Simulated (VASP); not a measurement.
# SiO2 in VASP: a series of runs, part 2 of 2

VASP 6.6.1. Earlier steps stand in the parts before.

## Step 4: Single point, PBE (strain +0.025 along x and y, +0.050 along z)

Input file INCAR:

```
  PREC = Accurate
  ENCUT = 600
  EDIFF = 1E-6
  ISMEAR = 0
  SIGMA = 0.05
  LREAL = False
  LASPH = True
  NELM = 120
  ALGO = Normal
  ISIF = 2
  LWAVE = False
  LCHARG = False
  GGA = PE
  NBANDS = 34
  GGA_COMPAT = False
```

Input file KPOINTS:

```
regular mesh
0
Gamma
  6 6 4
```

Input file POSCAR:

```
SiO2
1.0
    4.4546503895     -2.5717742552      0.0001001973
    4.4546503895      2.5717742552      0.0001001973
    0.0001242236      0.0000000000      5.7827128186
Si O
3 6
Direct
    0.4761249469      0.0001220480      0.1666680772
    0.5236816441      0.4763183559      0.5000000000
    0.9998779520      0.5238750531      0.8333319228
    0.2561718722      0.5856621008      0.7058179218
    0.8417709284      0.4144760986      0.6275210758
    0.5855239014      0.1582290716      0.3724789242
    0.1579912293      0.2564303736      0.0392106703
    0.4143378992      0.7438281278      0.2941820782
    0.7435696264      0.8420087707      0.9607893297
```

Command:

```sh
$ cat potpaw_PBE.64/Si/POTCAR potpaw_PBE.64/O/POTCAR > POTCAR
$ mpirun -np 1 vasp_std > vasp.out
```

Wall time 5.9 min (1 thread of Oxide Virtual Turin-like, shared host); peak memory 0.35 GiB.

The run converged. Its results:

| Item | Value |
| --- | --- |
| Free energy | -70.5647 eV |
| Pressure | -14.5 GPa |
| Largest force | 0.814 eV/Å |
| Band gap on the k mesh | 4.86 eV (least direct gap 5.13 eV) |

Forces on the atoms (eV/Å):
```
Si   0.170 -0.098  0.000
Si   0.000  0.196  0.000
Si  -0.170 -0.098  0.000
O   -0.487 -0.427 -0.492
O    0.127  0.636  0.492
O   -0.127  0.636 -0.492
O    0.614 -0.208 -0.493
O    0.487 -0.427  0.492
O   -0.614 -0.208  0.493
```

Stress tensor (GPa, compression positive):
```
-13.52   0.00   0.00
  0.00 -13.52   0.00
  0.00   0.00 -16.44
```

Levels at points of the mesh, in eV from the valence-band top:
```csv
k point,band 21,band 22,band 23,band 24,band 25,band 26,band 27,band 28
"(0.00, 0.00, 0.00)",-0.85,-0.44,-0.27,-0.27,4.86,8.42,8.42,8.73
"(0.50, 0.00, 0.00)",-0.86,-0.70,-0.24,-0.02,6.88,7.72,8.57,8.93
"(0.50, 0.50, 0.00)",-0.86,-0.70,-0.24,-0.02,6.88,7.72,8.57,8.93
"(0.00, 0.00, 0.50)",-0.96,-0.13,-0.11,-0.11,6.70,6.70,8.36,8.80
"(0.50, 0.00, 0.50)",-0.73,-0.71,-0.53,-0.17,7.01,7.74,8.84,9.18
"(0.50, 0.50, 0.50)",-0.73,-0.71,-0.53,-0.17,7.01,7.74,8.84,9.18
```

Caveat: the cell differs from its parent crystal (strain +0.025 along x and y, +0.050 along z); the cell stands under tension.

## Step 5: Single point, PBE (strain +0.050 along x and y, +0.025 along z)

Input file INCAR:

```
SYSTEM = SiO2
PREC     = Accurate       ! precision mode
ENCUT    = 600            ! plane-wave cutoff, eV
EDIFF    = 1E-6           ! SCF threshold, eV
ISMEAR   = 0              ! smearing method
SIGMA    = 0.05           ! smearing width, eV
LREAL    = .FALSE.        ! projectors in reciprocal space
LASPH    = .TRUE.         ! aspherical terms in the spheres
NELM     = 120            ! most SCF steps
ALGO     = Normal         ! electronic algorithm
ISIF     = 2              ! what is computed and relaxed
LWAVE    = .FALSE.        ! write WAVECAR
LCHARG   = .FALSE.        ! write CHGCAR
GGA      = PE             ! functional
NBANDS   = 34             ! bands
GGA_COMPAT= .FALSE.
```

Input file KPOINTS:

```
regular mesh
0
G
  6 6 4
  0 0 0
```

POSCAR, as its differences from that of step 4:

```diff
@@ -2,5 +2,5 @@
 1.0
-    4.4546503895     -2.5717742552      0.0001001973
-    4.4546503895      2.5717742552      0.0001001973
-    0.0001242236      0.0000000000      5.7827128186
+    4.5633003990     -2.6345004566      0.0000978116
+    4.5633003990      2.6345004566      0.0000978116
+    0.0001272535      0.0000000000      5.6450291800
 Si O
```

Potentials or basis: VASP PAW PBE potentials, release 64 (Si, O).

Command:

```sh
$ cat potpaw_PBE.64/Si/POTCAR potpaw_PBE.64/O/POTCAR > POTCAR
$ mpirun -np 1 vasp_std > vasp.out
```

OUTCAR:

```text
SYSTEM = SiO2
   PREC = Accurate
   ENCUT = 600
   EDIFF = 1E-6
   ISMEAR = 0
   LREAL = .FALSE.
   LASPH = .TRUE.
   NELM = 120
   ISIF = 2
   GGA = PE

 ion  position               nearest neighbor table
   1  0.476  0.000  0.167-   9 1.69   6 1.69   8 1.70   7 1.70
   2  0.524  0.476  0.500-   4 1.69   8 1.69   6 1.70   5 1.70
   3  1.000  0.524  0.833-   7 1.69   5 1.69   4 1.70   9 1.70
   4  0.256  0.586  0.706-   2 1.69   3 1.70
   5  0.842  0.414  0.628-   3 1.69   2 1.70
   6  0.586  0.158  0.372-   1 1.69   2 1.70
   7  0.158  0.256  0.039-   3 1.69   1 1.70
   8  0.414  0.744  0.294-   2 1.69   1 1.70
   9  0.744  0.842  0.961-   1 1.69   3 1.70

  LATTYP: Found a base centered monoclinic cell.
 ALAT       =     9.1266008001
 B/A-ratio  =     0.5773234777
 C/A-ratio  =     0.6185248271
 COS(beta)  =    -0.0000439770

  Lattice vectors:

 A1 = (  -4.5633003990,   2.6345004566,  -0.0000978116)
 A2 = (  -4.5633003990,  -2.6345004566,  -0.0000978116)
 A3 = (   0.0001272535,   0.0000000000,   5.6450291800)

Analysis of symmetry for initial positions (statically):
[... 188 lines left out ...]

 val. band max:       -0.1782270107   @ k =  -0.3333   0.3333   0.0000
 cond. band min:       4.4347345308   @ k =   0.0000   0.0000   0.0000
 fundamental gap:      4.6129615415
 Fermi energy:         0.0467039466

 k-point     1 :       0.0000    0.0000    0.0000
  band No.  band energies     occupation
      1     -18.8152      2.00000
      2     -17.5708      2.00000
      3     -17.5708      2.00000
      4     -17.1065      2.00000
      5     -17.0830      2.00000
      6     -17.0830      2.00000
[... 877 lines left out ...]
     33      10.5941      0.00000
     34      10.8999      0.00000

 [... further k-points ...]
[... 5 lines left out ...]
  --------------------------------------------------------------------------------------
  -------------------------------------------------------------------------------------
  Total      -15.1655214    -15.1649446    -13.0822140      0.0000000      0.0000000     -0.0005945
  in kB     -179.0170535   -179.0102454   -154.4252478      0.0000000      0.0000000     -0.0070170
  external PRESSURE =    -170.8175156 kB  Pullay stress =       0.0000000 kB

 VOLUME and BASIS-vectors are now :
 -----------------------------------------------------------------------------
  energy-cutoff  :      600.00
  volume of cell :      135.73
      direct lattice vectors                 reciprocal lattice vectors
     4.563300399 -2.634500457  0.000097812     0.109569819 -0.189789301 -0.000002470
     4.563300399  2.634500457  0.000097812     0.109569819  0.189789301 -0.000002470
     0.000127254  0.000000000  5.645029180    -0.000003797  0.000000000  0.177147003

 POSITION                                       TOTAL-FORCE (eV/Angst)
 -----------------------------------------------------------------------------------
      2.17328     -1.25403      0.94089        -0.080491      0.046612      0.000102
      4.56336     -0.12478      2.82261        -0.000000     -0.092918      0.000000
      6.95345     -1.25403      4.70433         0.080491      0.046612     -0.000102
      3.84163      0.86804      3.98445        -0.884390     -0.353569     -0.290264
      5.73271     -1.12571      3.54250        -0.135102      0.943028      0.290614
      3.39402     -1.12571      2.10273         0.135102      0.943028     -0.290614
      1.89114      0.25934      0.22139         0.748740     -0.589613     -0.290927
      5.28510      0.86804      1.66078         0.884390     -0.353569      0.290264
      7.23559      0.25934      5.42384        -0.748740     -0.589613      0.290927
 -----------------------------------------------------------------------------------
    total drift:                                0.000000      0.000051     -0.000000

  FREE ENERGIE OF THE ION-ELECTRON SYSTEM (eV)
  ---------------------------------------------------
  free  energy   TOTEN  =       -70.2574570558 eV

  energy  without entropy=      -70.2574570558  energy(sigma->0) =      -70.25745706
```

OSZICAR:

```text
N       E                     dE             d eps       ncg     rms          rms(c)
DAV:   1     0.301399944446E+03    0.30140E+03   -0.26041E+04  3196   0.143E+03
DAV:   2    -0.557486419084E+02   -0.35715E+03   -0.34402E+03  4200   0.304E+02
DAV:   3    -0.787682259624E+02   -0.23020E+02   -0.22892E+02  4008   0.812E+01
DAV:   4    -0.790593469827E+02   -0.29112E+00   -0.29066E+00  4008   0.102E+01
DAV:   5    -0.790640977211E+02   -0.47507E-02   -0.47467E-02  4032   0.128E+00    0.219E+01
DAV:   6    -0.701884697703E+02    0.88756E+01   -0.35249E+01  3796   0.307E+01    0.102E+01
DAV:   7    -0.702371891772E+02   -0.48719E-01   -0.10002E+00  3832   0.510E+00    0.392E+00
DAV:   8    -0.702421219461E+02   -0.49328E-02   -0.38664E-02  4072   0.160E+00    0.162E+00
DAV:   9    -0.702558695313E+02   -0.13748E-01   -0.23991E-02  3600   0.120E+00    0.346E-01
DAV:  10    -0.702576026200E+02   -0.17331E-02   -0.42179E-03  3992   0.327E-01    0.117E-01
DAV:  11    -0.702574421452E+02    0.16047E-03   -0.10186E-03  3942   0.180E-01    0.152E-02
DAV:  12    -0.702574556308E+02   -0.13486E-04   -0.40877E-05  3976   0.346E-02    0.180E-02
DAV:  13    -0.702574564164E+02   -0.78562E-06   -0.11978E-05  3812   0.188E-02    0.509E-03
DAV:  14    -0.702574570558E+02   -0.63944E-06   -0.63411E-07  2744   0.500E-03
   1 F= -.70257457E+02 E0= -.70257457E+02  d E =-.779838E-12
```

stdout:

```text
POSCAR found type information on POSCAR SiO
 POSCAR found :  2 types and       9 ions
 scaLAPACK will be used
 LDA part: xc-table for (Slater+PW92), standard interpolation
 POSCAR, INCAR and KPOINTS ok, starting setup
 FFT: planning ... GRIDC
 FFT: planning ... GRID_SOFT
 FFT: planning ... GRID
 WAVECAR not read
 entering main loop
```

Run time: 7 min. Hardware: 1 thread of Oxide Virtual Turin-like, shared host; peak memory 0.35 GiB.

Results:

```yaml
Free_energy: -70.2575 eV
Pressure: -17.1 GPa
Largest_force: 0.996 eV/Å
Band_gap_on_the_k_mesh: 4.61 eV (least direct gap 4.88 eV)
```

Forces in eV/Å, atoms in the order of the input:
```
Si  -0.080  0.047  0.000
Si   0.000 -0.093  0.000
Si   0.080  0.047  0.000
O   -0.884 -0.354 -0.290
O   -0.135  0.943  0.291
O    0.135  0.943 -0.291
O    0.749 -0.590 -0.291
O    0.884 -0.354  0.290
O   -0.749 -0.590  0.291
```

Caveat: the cell differs from its parent crystal (strain +0.050 along x and y, +0.025 along z); the cell stands under tension.

## Step 6: Overview

```csv
cell,gap on the mesh (eV),pressure (GPa),largest force (eV/Å)
"a = 5.144, b = 5.144, c = 5.645 Å, angles 90.0, 90.0, 60.0°, 9 atoms",5.08,-11.5,0.64
"a = 5.269, b = 5.269, c = 5.507 Å, angles 90.0, 90.0, 60.0°, 9 atoms",4.81,-14.4,0.95
"a = 5.144, b = 5.144, c = 5.783 Å, angles 90.0, 90.0, 60.0°, 9 atoms",4.86,-14.5,0.81
"a = 5.269, b = 5.269, c = 5.645 Å, angles 90.0, 90.0, 60.0°, 9 atoms",4.61,-17.1,1.00
```

Alike in all rows: task single point; level PBE; potentials or basis VASP PAW PBE potentials, release 64 (Si, O); no spin polarisation; k mesh 6 × 6 × 4; cutoff (eV) 600; smearing gaussian 0.05 eV.

Caveats: the cell stands under tension (at least some runs); the stress differs along the axes, from -16 to -11 GPa (at least some runs).

Absolute energies hang on the potentials; compare differences alone.
